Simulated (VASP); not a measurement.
# GeSe2 in VASP: notebook

Runs on GeSe2. Level: PBE. Tasks: single point, relaxation of cell and atoms.

Everything below comes from runs of VASP 6.6.1. Logs are shortened: lines on timing, memory, paths and dates and some standing lists are left out, and cuts for length are marked.

### Step 1. The cell of the first run

The typed cell holds 6 atoms: a = 6.486 Å, b = 6.486 Å, c = 6.486 Å, α = 124.99°, β = 124.99°, γ = 81.56°.

### Step 2. Single point, PBE

INCAR

```
SYSTEM = GeSe2
ALGO     = Normal         ! electronic algorithm
EDIFF    = 1E-6           ! SCF threshold, eV
ENCUT    = 520            ! plane-wave cutoff, eV
GGA      = PE             ! functional
ISIF     = 2              ! what is computed and relaxed
ISMEAR   = 0              ! smearing method
LASPH    = .True.         ! aspherical terms in the spheres
LCHARG   = .False.        ! write CHGCAR
LREAL    = .False.        ! projectors in reciprocal space
LWAVE    = .False.        ! write WAVECAR
NBANDS   = 35             ! bands
NELM     = 100            ! most SCF steps
PREC     = Accurate       ! precision mode
SIGMA    = 0.1            ! smearing width, eV
```

KPOINTS

```
k-points
0
Gamma
  4 4 4
  0 0 0
```

POSCAR

```
GeSe2
1.0
   -2.9957193337      2.9957193337      4.9115568588
    2.9957193337     -2.9957193337      4.9115568588
    2.9957193337      2.9957193337     -4.9115568588
Ge Se
2 4
Direct
    0.5000000000      0.5000000000      0.0000000000
    0.2500000000      0.7500000000      0.5000000000
    0.3749379129      0.8617461007     -0.0132330837
    0.1382538993      0.1250208156      0.5131918122
    0.8749791844      0.3881709966      1.0132330837
    0.6118290034      0.6250620871      0.4868081878
```

Potentials or basis: VASP PAW PBE potentials, release 64 (Ge_d, Se).

The run is started by

```sh
$ cat potpaw_PBE.64/Ge_d/POTCAR potpaw_PBE.64/Se/POTCAR > POTCAR
$ mpirun -np 1 vasp_std > vasp.out
```

OUTCAR:

```text
SYSTEM = GeSe2
   EDIFF = 1E-6
   ENCUT = 520
   GGA = PE
   ISIF = 2
   ISMEAR = 0
   LASPH = .True.
   LREAL = .False.
   NELM = 100
   PREC = Accurate

 ion  position               nearest neighbor table
   1  0.500  0.500  0.000-   5 2.40   4 2.40   3 2.40   6 2.40
   2  0.250  0.750  0.500-   3 2.40   6 2.40   5 2.40   4 2.40
   3  0.375  0.862  0.987-   1 2.40   2 2.40
   4  0.138  0.125  0.513-   1 2.40   2 2.40
   5  0.875  0.388  0.013-   1 2.40   2 2.40
   6  0.612  0.625  0.487-   1 2.40   2 2.40

  LATTYP: Found a body centered tetragonal cell.
 ALAT       =     5.9914386674
 C/A-ratio  =     1.6395250395

  Lattice vectors:

 A1 = (  -2.9957193337,   2.9957193337,   4.9115568588)
 A2 = (   2.9957193337,  -2.9957193337,   4.9115568588)
 A3 = (   2.9957193337,   2.9957193337,  -4.9115568588)

Analysis of symmetry for initial positions (statically):
=====================================================================
 Subroutine PRICEL returns:
 Original cell was already a primitive cell.

 Routine SETGRP: Setting up the symmetry group for a
 body centered tetragonal supercell.

 Subroutine GETGRP returns: Found  4 space group operations
 (whereof  4 operations were pure point group operations)
 out of a pool of 16 trial point group operations.

The static configuration has the point symmetry S_4 .

Analysis of symmetry for dynamics (positions and initial velocities):
=====================================================================
 Subroutine PRICEL returns:
 Original cell was already a primitive cell.

 Routine SETGRP: Setting up the symmetry group for a
 body centered tetragonal supercell.

 Subroutine GETGRP returns: Found  4 space group operations
 (whereof  4 operations were pure point group operations)
 out of a pool of 16 trial point group operations.

The dynamic configuration has the point symmetry S_4 .

 Subroutine INISYM returns: Found  4 space group operations
 (whereof  4 operations are pure point group operations),
 and found     1 'primitive' translations

----------------------------------------------------------------------------------------

                                     Primitive cell

  volume of cell :     176.3118

  direct lattice vectors                    reciprocal lattice vectors
    -2.995719334  2.995719334  4.911556859     0.000000000  0.166904821  0.101800715
     2.995719334 -2.995719334  4.911556859     0.166904821  0.000000000  0.101800715
     2.995719334  2.995719334 -4.911556859     0.166904821  0.166904821  0.000000000

  length of vectors
     6.486297822  6.486297822  6.486297822     0.195500908  0.195500908  0.236039062

  position of ions in fractional coordinates (direct lattice)
     0.500000000  0.500000000  0.000000000
     0.250000000  0.750000000  0.500000000
     0.374937913  0.861746101  0.986766916
     0.138253899  0.125020816  0.513191812
     0.874979184  0.388170997  0.013233084
     0.611829003  0.625062087  0.486808188

  ion indices of the primitive-cell ions
   primitive index   ion index
                 1           1
                 2           2
                 3           3
                 4           4
                 5           5
                 6           6

----------------------------------------------------------------------------------------

 KPOINTS: k-points

Automatic generation of k-mesh.
 Grid dimensions read from file:
 generate k-points for:    4    4    4

 Generating k-lattice:

  Cartesian coordinates                     Fractional coordinates (reciprocal lattice)
     0.000000000  0.041726205  0.025450179     0.250000000  0.000000000  0.000000000
     0.041726205  0.000000000  0.025450179     0.000000000  0.250000000  0.000000000
     0.041726205  0.041726205  0.000000000     0.000000000  0.000000000  0.250000000

  Length of vectors
     0.048875227  0.048875227  0.059009765

  Shift w.r.t. Gamma in fractional coordinates (k-lattice)
     0.000000000  0.000000000  0.000000000

 Subroutine IBZKPT returns following result:
 ===========================================

 Found     14 irreducible k-points:

 Following reciprocal coordinates:
            Coordinates               Weight
  0.000000  0.000000  0.000000      1.000000
  0.250000  0.000000  0.000000      8.000000
  0.500000  0.000000  0.000000      4.000000
  0.250000  0.250000  0.000000      8.000000
  0.500000  0.250000 -0.000000      8.000000
 -0.250000  0.500000  0.000000      8.000000
 -0.250000  0.250000  0.000000      4.000000
  0.500000  0.500000  0.000000      2.000000
  0.250000  0.250000  0.250000      2.000000
 -0.250000  0.250000  0.250000      4.000000
  0.500000  0.500000  0.250000      4.000000
 -0.250000  0.500000  0.250000      8.000000
 -0.250000 -0.250000  0.250000      2.000000
  0.500000  0.500000  0.500000      1.000000
   k-points           NKPTS =     14   k-points in BZ     NKDIM =     14   number of bands    NBANDS=     35
   number of dos      NEDOS =    301   number of ions     NIONS =      6
   total plane-waves  NPLWV = 110592
   dimension x,y,z NGX =    48 NGY =   48 NGZ =   48
   dimension x,y,z NGXF=    96 NGYF=   96 NGZF=   96
   ions per type =               2   4
   NGX,Y,Z   is equivalent  to a cutoff of  12.30, 12.30, 12.30 a.u.
   NGXF,Y,Z  is equivalent  to a cutoff of  24.61, 24.61, 24.61 a.u.
 SYSTEM =  GeSe2
   PREC   = accura    normal or accurate (medium, high low for compatibility)
   ISTART =      0    job   : 0-new  1-cont  2-samecut
   ICHARG =      2    charge: 1-file 2-atom 10-const
   ISPIN  =      1    spin polarized calculation?
   LNONCOLLINEAR =      F non collinear calculations
   LSORBIT =      F    spin-orbit coupling
   LASPH  =      T    aspherical Exc in radial PAW
   ENCUT  =  520.0 eV  38.22 Ry    6.18 a.u.  12.06 12.06 12.06*2*pi/ulx,y,z
   NELM   =    100;   NELMIN=  2; NELMDL= -5     # of ELM steps
   EDIFF  = 0.1E-05   stopping-criterion for ELM
   LREAL  =      F    real-space projection
   EDIFFG = 0.1E-04   stopping-criterion for IOM
   NSW    =      0    number of steps for IOM
   IBRION =     -1    ionic relax: 0-MD 1-quasi-New 2-CG
   NFREE  =      0    steps in history (QN), initial steepest desc. (CG)
   ISIF   =      2    stress and relaxation
   ISYM   =      2    0-nonsym 1-usesym 2-fastsym
   POTIM  = 0.5000    time-step for ionic-motion
   TEBEG  =    0.0;   TEEND  =   0.0 temperature during run
   PSTRESS=    0.0 pullay stress
   NELECT =      52.0000    total number of electrons
   NUPDOWN=      -1.0000    fix difference up-down
   EMIN   =  10.00;   EMAX   =-10.00  energy-range for DOS
   EFERMI =   0.00;   METHOD = LEGACY
   ISMEAR =     0;   SIGMA  =   0.10  broadening in eV -4-tet -1-fermi 0-gaus
   EFERMI_NEDOS =   21; number of points for ismear=-14 and -15
   IALGO  =     38    algorithm
   IMIX   =      4    mixing-type and parameters
     AMIX     =   0.40;   BMIX     =  1.00
     AMIX_MAG =   1.60;   BMIX_MAG =  1.00
  volume/ion in A,a.u.               =      29.39       198.30
  Fermi-wavevector in a.u.,A,eV,Ry     =   1.089721  2.059275 16.156819  1.187493
  Thomas-Fermi vector in A             =   2.225931
   LORBIT       =      0    0 simple, 1 ext, 2 COOP (PROOUT), +10 PAW based schemes
   GGA     = PE    functional components
   LHFCALC =     F    Hartree Fock is set to
   AEXX    =    0.0000 exact exchange contribution
   IVDW    =     0    specifies the selected vdW correction
   LEPSILON=     F    determine dielectric tensor
   LRPA    =     F    only Hartree local field effects (RPA)
 non-spin polarized calculation
 Gauss-broadening in eV      SIGMA  =   0.10
  energy-cutoff  :      520.00
  volume of cell :      176.31
 maximum number of plane-waves:      4780
   NGX = 25   NGY = 25   NGZ = 25

 number of electron      51.9999985 magnetization

 Free energy of the ion-electron system (eV)
  ---------------------------------------------------
  ext. energy  EPLUGINS =         0.00000000
  ---------------------------------------------------
  free energy    TOTEN  =       -24.57903208 eV

  energy without entropy =      -24.57903208  energy(sigma->0) =      -24.57903208

 E-fermi :   1.9129     XC(G=0):  -8.4532

 val. band max:        1.4615605348   @ k =   0.0000   0.0000   0.0000
 cond. band min:       3.0906756441   @ k =   0.5000   0.5000   0.5000
 fundamental gap:      1.6291151093
 Fermi energy:         1.9129098760

 k-point     1 :       0.0000    0.0000    0.0000
  band No.  band energies     occupation
      1     -23.1940      2.00000
      2     -23.1867      2.00000
      3     -23.1867      2.00000
      4     -23.1840      2.00000
      5     -23.1755      2.00000
      6     -23.1755      2.00000
[... 27 lines left out ...]
     34       8.1155      0.00000
     35       8.1155      0.00000

 k-point     2 :       0.2500    0.0000    0.0000
  band No.  band energies     occupation
      1     -23.1933      2.00000
      2     -23.1875      2.00000
      3     -23.1868      2.00000
      4     -23.1830      2.00000
      5     -23.1769      2.00000
      6     -23.1751      2.00000
[... 27 lines left out ...]
     34       7.8203      0.00000
     35       8.5239      0.00000

 k-point     3 :       0.5000    0.0000    0.0000
  band No.  band energies     occupation
      1     -23.1924      2.00000
      2     -23.1887      2.00000
      3     -23.1868      2.00000
      4     -23.1804      2.00000
      5     -23.1798      2.00000
      6     -23.1747      2.00000
[... 27 lines left out ...]
     34       7.2577      0.00000
     35       8.9616      0.00000

 k-point     4 :       0.2500    0.2500    0.0000
  band No.  band energies     occupation
      1     -23.1923      2.00000
      2     -23.1892      2.00000
      3     -23.1854      2.00000
      4     -23.1831      2.00000
      5     -23.1765      2.00000
      6     -23.1762      2.00000
[... 27 lines left out ...]
     34       7.5414      0.00000
     35       8.9801      0.00000

 k-point     5 :       0.5000    0.2500   -0.0000
  band No.  band energies     occupation
      1     -23.1922      2.00000
      2     -23.1898      2.00000
      3     -23.1846      2.00000
      4     -23.1807      2.00000
      5     -23.1796      2.00000
      6     -23.1763      2.00000
[... 258 lines left out ...]
 k-point    12 :      -0.2500    0.5000    0.2500
  band No.  band energies     occupation
      1     -23.1914      2.00000
      2     -23.1886      2.00000
      3     -23.1875      2.00000
      4     -23.1846      2.00000
      5     -23.1759      2.00000
      6     -23.1744      2.00000
[... 27 lines left out ...]
     34       7.7654      0.00000
     35       8.5603      0.00000

 k-point    13 :      -0.2500   -0.2500    0.2500
  band No.  band energies     occupation
      1     -23.1925      2.00000
      2     -23.1874      2.00000
      3     -23.1874      2.00000
      4     -23.1854      2.00000
      5     -23.1747      2.00000
      6     -23.1747      2.00000
[... 27 lines left out ...]
     34       7.9072      0.00000
     35       8.1037      0.00000

 k-point    14 :       0.5000    0.5000    0.5000
  band No.  band energies     occupation
      1     -23.1890      2.00000
      2     -23.1888      2.00000
      3     -23.1880      2.00000
      4     -23.1880      2.00000
      5     -23.1741      2.00000
      6     -23.1741      2.00000
[... 27 lines left out ...]
     34       8.1625      0.00000
     35       8.2063      0.00000

------------------------ aborting loop because EDIFF is reached ----------------------------------------

  FORCE on cell =-STRESS in cart. coord.  units (eV):
  Direction    XX          YY          ZZ          XY          YZ          ZX
  --------------------------------------------------------------------------------------
  -------------------------------------------------------------------------------------
  Total        0.2703468      0.2703468     -0.0798447     -0.0000000     -0.0000000      0.0000000
  in kB        2.4566900      2.4566900     -0.7255632     -0.0000002     -0.0000000      0.0000000
  external PRESSURE =       1.3959390 kB  Pullay stress =       0.0000000 kB

 VOLUME and BASIS-vectors are now :
 -----------------------------------------------------------------------------
  energy-cutoff  :      520.00
  volume of cell :      176.31
      direct lattice vectors                 reciprocal lattice vectors
    -2.995719334  2.995719334  4.911556859     0.000000000  0.166904821  0.101800715
     2.995719334 -2.995719334  4.911556859     0.166904821  0.000000000  0.101800715
     2.995719334  2.995719334 -4.911556859     0.166904821  0.166904821  0.000000000

 POSITION                                       TOTAL-FORCE (eV/Angst)
 -----------------------------------------------------------------------------------
      0.00000      0.00000      4.91156         0.000000     -0.000000     -0.000000
      2.99572      0.00000      2.45578         0.000000     -0.000000      0.000000
      4.41442      1.49774      1.22748         0.031482     -0.000970      0.001813
      1.49774      1.57702     -1.22748        -0.000970     -0.031482     -0.001813
     -1.41870      1.49798      6.13904        -0.031482      0.000970      0.001813
      1.49798      1.41870      3.68407         0.000970      0.031482     -0.001813
 -----------------------------------------------------------------------------------
    total drift:                               -0.000007     -0.000007     -0.000001

  FREE ENERGIE OF THE ION-ELECTRON SYSTEM (eV)
  ---------------------------------------------------
  free  energy   TOTEN  =       -24.5790320762 eV

  energy  without entropy=      -24.5790320762  energy(sigma->0) =      -24.57903208
```

Wall time 64 s (1 thread of AMD EPYC 9R45 (Zen 5), shared host); peak memory 0.32 GiB.

Results:

| Property | Result |
| --- | --- |
| Free energy | -24.5790 eV |
| Pressure | 0.1 GPa |
| Largest force | 0.032 eV/Å |
| Band gap on the k mesh | 1.63 eV (least direct gap 1.66 eV) |

Forces in eV/Å, atoms in the order of the input:
```
Ge   0.000  0.000  0.000
Ge   0.000  0.000  0.000
Se   0.031 -0.001  0.002
Se  -0.001 -0.031 -0.002
Se  -0.031  0.001  0.002
Se   0.001  0.031 -0.002
```

A k mesh can miss the band edges.

### Step 3. Relaxation of cell and atoms, PBE

This run uses another cell than the first one, of 25.12 Å³/atom.

INCAR

```
ALGO = Normal ; EDIFF = 1E-6
EDIFFG = -0.04 ; ENCUT = 600
GGA = PE ; IBRION = 2
ISIF = 3 ; ISMEAR = 0
LASPH = T ; LCHARG = F
LREAL = F ; LWAVE = F
NELM = 100 ; NSW = 60
PREC = Accurate ; SIGMA = 0.1
```

KPOINTS

```
k-points
0
Gamma
  4 4 4
```

POSCAR

```
GeSe2
1.0
   -2.7536500000      2.7536500000      4.9687000000
    2.7536500000     -2.7536500000      4.9687000000
    2.7536500000      2.7536500000     -4.9687000000
Ge Se
2 4
Direct
    0.5000000000      0.5000000000      0.0000000000
    0.2500000000      0.7500000000      0.5000000000
    0.3882000000      0.8944000000      0.0262000000
    0.1056000000      0.1318000000      0.4938000000
    0.8682000000      0.3620000000      0.9738000000
    0.6380000000      0.6118000000      0.5062000000
```

Potentials or basis: VASP PAW PBE potentials, release 64 (Ge_d, Se).

The run is started by

```sh
$ cat potpaw_PBE.64/Ge_d/POTCAR potpaw_PBE.64/Se/POTCAR > POTCAR
$ mpirun -np 1 vasp_std > vasp.out
```

It took 13 min on 1 thread of AMD EPYC 9R45 (Zen 5), shared host; peak memory 0.36 GiB.

Results (log left out):

| Quantity | Value |
| --- | --- |
| Free energy | -24.5806 eV |
| Relaxed volume | 29.64 Å³/atom |
| Relaxed cell | a = 6.450 Å, b = 6.450 Å, c = 6.450 Å, α = 123.74°, β = 123.74°, γ = 83.64° |
| Space group after relaxing (to 0.1 Å) | I-42d (No. 122) |
| Energy gained by relaxing | 47.1 meV/atom |
| Ionic steps | 22 |
| Pressure after relaxing | 0.0 GPa |
| Largest force after relaxing | 0.021 eV/Å |
| Band gap on the k mesh | 1.63 eV (least direct gap 1.67 eV) |

Forces in eV/Å, atoms in the order of the input:
```
Ge   0.000  0.000  0.000
Ge   0.000  0.000  0.000
Se  -0.014  0.008  0.015
Se   0.008  0.014 -0.015
Se   0.014 -0.008  0.015
Se  -0.008 -0.014 -0.015
```

Stress tensor (GPa, compression positive):
```
-0.06  0.00  0.00
 0.00 -0.06  0.00
 0.00  0.00  0.04
```

The path:
```
step  energy change (eV)  largest force (eV/Å)  pressure (GPa)  volume (Å³)
   1              0.0000                0.3686            4.53       150.70
   2             -0.1009                0.6662           -1.82       166.74
   3             -0.1419                0.3928            0.14       160.76
   4             -0.1680                0.3194            0.14       162.22
   5             -0.2113                0.1578            0.16       166.62
   6             -0.2142                0.1669            0.22       168.07
   7             -0.2300                0.1111           -0.20       170.81
   8             -0.2372                0.1581           -0.72       174.51
   9             -0.2463                0.1260           -0.52       174.45
  10             -0.2556                0.1523            0.02       174.32
  11             -0.2564                0.1878            0.22       174.26
  12             -0.2641                0.1481            0.19       174.88
  13             -0.2777                0.0529            0.02       176.64
  14             -0.2789                0.0657           -0.03       177.33
  15             -0.2800                0.0554           -0.02       177.27
  16             -0.2818                0.0422            0.09       177.09
  17             -0.2818                0.0466            0.14       177.04
  18             -0.2824                0.0422           -0.07       177.83
  19             -0.2824                0.0407            0.00       177.74
  20             -0.2824                0.0417           -0.11       177.80
  21             -0.2824                0.0410           -0.05       177.77
  22             -0.2829                0.0215           -0.03       177.85
```

Final structure:
```
Ge Se
1.0
    -3.04125    3.04125    4.80727
     3.04125   -3.04125    4.80727
     3.04125    3.04125   -4.80727
Ge Se
2 4
Direct
  0.50000 0.50000 0.00000
  0.25000 0.75000 0.50000
  0.37341 0.85788 0.98271
  0.14212 0.12484 0.51554
  0.87516 0.39070 0.01729
  0.60930 0.62659 0.48446
```

Levels at points of the mesh, in eV from the valence-band top:
```tsv
k point	band 24	band 25	band 26	band 27	band 28	band 29
(0.00, 0.00, 0.00)	-0.37	-0.37	0.00	1.67	2.48	2.80
(0.50, 0.00, 0.00)	-0.89	-0.53	-0.29	2.16	2.30	3.85
(0.50, 0.50, 0.00)	-0.80	-0.27	-0.26	1.88	1.90	3.77
(0.50, 0.50, 0.50)	-1.76	-0.37	-0.37	1.63	1.64	3.06
```

Caveat: the volume moved by over 15 % at a fixed basis, so the end points are rough. PBE usually gives volumes a little too large and moduli too small.
